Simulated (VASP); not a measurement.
A run of VASP 6.6.1:

INCAR

```
SYSTEM = Pt
ALGO = Normal
EDIFF = 1E-6
ENCUT = 500
GGA = PE
GGA_COMPAT = .False.
ISIF = 2
ISMEAR = -1
LASPH = .True.
LCHARG = .True.
LELF = .True.
LREAL = .False.
LVHAR = .True.
LWAVE = .False.
NBANDS = 11
NELM = 120
PREC = Accurate
SIGMA = 0.1
```

File KPOINTS:

```
k-points
0
Gamma
  19 19 19
  0 0 0
```

The input POSCAR:

```
Pt
1.0
    0.0000000000      1.9859426444      1.9859426444
    1.9859426444      0.0000000000      1.9859426444
    1.9859426444      1.9859426444      0.0000000000
Pt
1
Direct
    0.0000000000      0.0000000000      0.0000000000
```

Potentials or basis: VASP PAW PBE potentials, release 64 (Pt).

Launch:

```console
$ cat potpaw_PBE.64/Pt/POTCAR > POTCAR
$ mpirun -np 1 vasp_std > vasp.out
```

Hardware: 1 thread of Intel Xeon 8481C (shared host).

Task: How long does it take, and how much memory?

Result: It took 18 s on 1 thread of Intel Xeon 8481C, with other jobs on the host, peak memory 0.15 GiB. Counts: scf iterations 11, k points 220.
